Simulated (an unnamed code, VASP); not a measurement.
One calculation of TiGe6Mo2, two programs

```
Ti Ge Mo
1.0
    -1.67309    4.19759    5.01984
     1.67309   -4.19759    5.01984
     1.67309    4.19759   -5.01984
Ti Ge Mo
1 6 2
Direct
  0.00000 0.00000 0.00000
  0.66178 0.00000 0.66178
  0.99170 0.33023 0.66146
  0.33123 0.66977 0.66146
  0.33822 0.00000 0.33822
  0.66877 0.33023 0.33854
  0.00830 0.66977 0.33854
  0.33337 0.33337 0.00000
  0.66663 0.66663 0.00000
```

Alike in both runs: task single point; functional PBE; k mesh 6 × 6 × 6; occupations gaussian, width 0.1 eV; no spin polarisation.

|  | VASP | unnamed code |
| --- | --- | --- |
| version | VASP 6.6.1 | unnamed code |
| potentials or method | VASP PAW PBE potentials, release 64 (Ti_sv, Ge_d, Mo_sv) | scalar-relativistic, plane waves, PAW |
| plane-wave cutoff (eV) | 520 | 420 |
| valence electrons in the cell | 124 | 124 |

The unnamed code gave:

* gap on the k mesh at the Fermi level (eV): none
* pressure (GPa): 0.0
* traceless stress, the component that is largest in VASP (GPa): -0.38
* rms of the force components (eV/Å): 0.008

Question: Estimate VASP's values.

Answer: gap on the k mesh at the Fermi level (eV): none; pressure (GPa): 0.2; traceless stress, the component that is largest in VASP (GPa): -0.38; rms of the force components (eV/Å): 0.011.

Atom by atom the forces differ by 0.004 eV/Å (rms over components). A gap of «none» marks a metal or a gap that the smearing closes.

How long it took:

- unnamed code: 3.6 s of wall time on 4 threads of an Intel Xeon 6975P-C (Granite Rapids), started by `dft run input.yaml --threads 4 --pin off --max-ram 8192MiB --backend cpu --events-out ev --progress --plain --runs-dir out`.

Each run was timed once on a shared host, so it is rough. A run may also have computed things that aren't shown. The unnamed code was a development build.
